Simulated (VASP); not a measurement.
Input of a VASP 6.6.1 run:

The input POSCAR:

```
Al3GaN4
1.0
    4.5332744104      0.0000000000      0.0000000000
    0.0000000000      4.5332744104      0.0000000000
    0.0000000000      0.0000000000      4.5332744104
Al Ga N
3 1 4
Direct
    0.5000000000      0.5000000000      0.0000000000
    0.5000000000      0.0000000000      0.5000000000
    0.0000000000      0.5000000000      0.5000000000
    0.0000000000      0.0000000000      0.0000000000
    0.7444581597      0.7444581597      0.2555418403
    0.7444581597      0.2555418403      0.7444581597
    0.2555418403      0.7444581597      0.7444581597
    0.2555418403      0.2555418403      0.2555418403
```

Contents of INCAR.step1:

```
SYSTEM = Al3GaN4
PREC = Accurate ; ENCUT = 520
ISMEAR = 0 ; SIGMA = 0.02
LREAL = .FALSE. ; LASPH = .TRUE.
NELM = 60 ; NBANDS = 31
GGA = PE ; ALGO = Normal
EDIFF = 1E-4 ; LWAVE = .TRUE.
LCHARG = .FALSE.
```

The input INCAR.step2:

```
SYSTEM = Al3GaN4
PREC = Accurate ; ENCUT = 520
EDIFF = 1E-7 ; ISMEAR = 0
SIGMA = 0.02 ; LREAL = .FALSE.
LASPH = .TRUE. ; NELM = 60
ALGO = Normal ; ISIF = 2
LWAVE = .FALSE. ; LCHARG = .FALSE.
METAGGA = R2SCAN ; LMIXTAU = .TRUE.
NBANDS = 31 ; ISTART = 1
```

KPOINTS

```
regular mesh
0
G
  6 6 6
  0 0 0
```

Potentials or basis: VASP PAW PBE potentials, release 64 (Al, Ga_d, N).

Launch:

```bash
$ cat potpaw_PBE.64/Al/POTCAR potpaw_PBE.64/Ga_d/POTCAR potpaw_PBE.64/N/POTCAR > POTCAR
$ cp INCAR.step1 INCAR
$ mpirun -np 1 vasp_std > vasp.out
$ cp INCAR.step2 INCAR
$ mpirun -np 1 vasp_std > vasp.out
```

**Question.** What does it give for the largest force?

**Answer.** 0.063 eV/Å.

**Question.** Estimate the band gap on the k mesh.

**Answer.** 3.37 eV.

**Question.** Estimate the pressure.

**Answer.** -15.5 GPa.

Forces on the atoms (eV/Å):
```
Al   0.000  0.000  0.000
Al   0.000  0.000  0.000
Al   0.000  0.000  0.000
Ga   0.000  0.000  0.000
N   -0.037 -0.037  0.037
N   -0.037  0.037 -0.037
N    0.037 -0.037 -0.037
N    0.037  0.037  0.037
```

Caveat: the cell differs from its parent crystal (equal strain along all axes, cell held: +3.0 %, then relaxed in part); the cell stands under tension; the PAW data sets were made with another functional, which shifts forces and pressure a little.

Run time: the r2SCAN single point behind this (8 atoms in its input) took 3.1 min of wall time on one MPI rank of Intel Xeon Platinum 8259CL (Skylake/Cascade Lake). The host was shared with other jobs.
